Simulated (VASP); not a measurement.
# Na3TeH (Pm-3m) in VASP: a series of runs, part 2 of 2

VASP 6.6.1. The steps go on from the part before.

**3. Relaxation of cell and atoms, LDA**

This run uses another cell than the first one, of 21.58 Å³/atom.

INCAR

```
ALGO     = Normal         # electronic algorithm
EDIFF    = 1E-6           # SCF threshold, eV
EDIFFG   = -0.005         # ionic threshold
ENCUT    = 600            # plane-wave cutoff, eV
GGA      = CA             # functional
IBRION   = 2              # ionic algorithm
ISIF     = 3              # what is computed and relaxed
ISMEAR   = 0              # smearing method
LASPH    = True           # aspherical terms in the spheres
LCHARG   = False          # write CHGCAR
LREAL    = False          # projectors in reciprocal space
LWAVE    = False          # write WAVECAR
NELM     = 100            # most SCF steps
NSW      = 70             # ionic steps
PREC     = Accurate       # precision mode
SIGMA    = 0.02           # smearing width, eV
```

KPOINTS

```
k-points
0
Gamma
  6 6 6
```

POSCAR

```
Na3TeH
1.0
    4.7607848940      0.0000000000      0.0000000000
    0.0000000000      4.7607848940      0.0000000000
    0.0000000000      0.0000000000      4.7607848940
Na Te H
3 1 1
Direct
    0.5000000000      0.0000000000      0.5000000000
    0.0000000000      0.5000000000      0.5000000000
    0.5000000000      0.5000000000      0.0000000000
    0.0000000000      0.0000000000      0.0000000000
    0.5000000000      0.5000000000      0.5000000000
```

Potentials or basis: VASP PAW LDA potentials, release 64 (Na_pv, Te, H).

Started as:

```console
$ cat potpaw_LDA.64/Na_pv/POTCAR potpaw_LDA.64/Te/POTCAR potpaw_LDA.64/H/POTCAR > POTCAR
$ mpirun -np 1 vasp_std > vasp.out
```

OUTCAR:

```text
EDIFF = 1E-6
   EDIFFG = -0.005
   ENCUT = 600
   GGA = CA
   IBRION = 2
   ISIF = 3
   ISMEAR = 0
   LASPH = True
   LREAL = False
   NELM = 100
   NSW = 70
   PREC = Accurate

 ion  position               nearest neighbor table
   1  0.500  0.000  0.500-
   2  0.000  0.500  0.500-
   3  0.500  0.500  0.000-
   4  0.000  0.000  0.000-
   5  0.500  0.500  0.500-

  LATTYP: Found a simple cubic cell.
 ALAT       =     4.7607848940

  Lattice vectors:

 A1 = (   4.7607848940,   0.0000000000,   0.0000000000)
 A2 = (   0.0000000000,   4.7607848940,   0.0000000000)
 A3 = (   0.0000000000,   0.0000000000,   4.7607848940)

Analysis of symmetry for initial positions (statically):
=====================================================================
 Subroutine PRICEL returns:
 Original cell was already a primitive cell.

 Routine SETGRP: Setting up the symmetry group for a
 simple cubic supercell.

 Subroutine GETGRP returns: Found 48 space group operations
 (whereof 48 operations were pure point group operations)
 out of a pool of 48 trial point group operations.

The static configuration has the point symmetry O_h .

Analysis of symmetry for dynamics (positions and initial velocities):
[... 153 lines left out ...]

 number of electron      27.9999989 magnetization

 Free energy of the ion-electron system (eV)
  ---------------------------------------------------
  ext. energy  EPLUGINS =         0.00000000
  ---------------------------------------------------
  free energy    TOTEN  =       -14.93376880 eV

  energy without entropy =      -14.93376880  energy(sigma->0) =      -14.93376880

------------------------ aborting loop because EDIFF is reached ----------------------------------------

  FORCE on cell =-STRESS in cart. coord.  units (eV):
  Direction    XX          YY          ZZ          XY          YZ          ZX
  --------------------------------------------------------------------------------------
  -------------------------------------------------------------------------------------
  Total       -1.5062070     -1.5062070     -1.5062070     -0.0000000      0.0000000      0.0000000
  in kB      -22.3645188    -22.3645188    -22.3645188     -0.0000000      0.0000000      0.0000000
  external PRESSURE =     -22.3645188 kB  Pullay stress =       0.0000000 kB
[... 104 lines left out ...]
--------------------------------------- Ionic step        4  -------------------------------------------

 number of electron      28.0000023 magnetization

 Free energy of the ion-electron system (eV)
  ---------------------------------------------------
  ext. energy  EPLUGINS =         0.00000000
  ---------------------------------------------------
  free energy    TOTEN  =       -15.00733278 eV

  energy without entropy =      -15.00733278  energy(sigma->0) =      -15.00733278

 E-fermi :   1.9895     XC(G=0):  -8.8999

 val. band max:        1.8726143608   @ k =   0.5000   0.5000   0.0000
 cond. band min:       4.5878473452   @ k =   0.5000   0.5000   0.5000
 fundamental gap:      2.7152329843
 Fermi energy:         1.9895026524

 k-point     1 :       0.0000    0.0000    0.0000
  band No.  band energies     occupation
      1     -21.2628      2.00000
      2     -21.2628      2.00000
      3     -21.2628      2.00000
      4     -21.2072      2.00000
      5     -21.2072      2.00000
      6     -21.2072      2.00000
[... 441 lines left out ...]
  FREE ENERGIE OF THE ION-ELECTRON SYSTEM (eV)
  ---------------------------------------------------
  free  energy   TOTEN  =       -15.0073327798 eV

  energy  without entropy=      -15.0073327798  energy(sigma->0) =      -15.00733278

 reached required accuracy - stopping structural energy minimisation
```

Run time: 84 s. Hardware: 1 thread of Intel Xeon 8481C, shared host; peak memory 0.24 GiB.

What came out:

```yaml
Free_energy: -15.0073 eV
Relaxed_volume: 19.62 Å³/atom
Relaxed_cell: a = 4.612 Å, b = 4.612 Å, c = 4.612 Å, α = 90.00°, β = 90.00°, γ = 90.00°
Space_group_after_relaxing_to_0.1_Å: Pm-3m (No. 221)
Energy_gained_by_relaxing: 14.7 meV/atom
Ionic_steps: 4
Pressure_after_relaxing: 0.0 GPa
Band_gap_on_the_k_mesh: 2.72 eV (least direct gap 2.94 eV)
```

Step by step:
```csv
step,energy change (eV),largest force (eV/Å),pressure (GPa),volume (Å³)
1,0.0000,0.0000,-2.24,107.90
2,-0.0519,0.0000,-1.32,103.27
3,-0.0736,0.0000,-0.04,98.31
4,-0.0736,0.0000,0.04,98.12
```

Final structure:
```
Na Te H
1.0
     4.61236    0.00000    0.00000
     0.00000    4.61236    0.00000
     0.00000    0.00000    4.61236
Na Te H
3 1 1
Direct
  0.50000 0.00000 0.50000
  0.00000 0.50000 0.50000
  0.50000 0.50000 0.00000
  0.00000 0.00000 0.00000
  0.50000 0.50000 0.50000
```

Caveat: spin-orbit coupling is left out, which moves the levels of the heavy elements. A k mesh can miss the band edges.
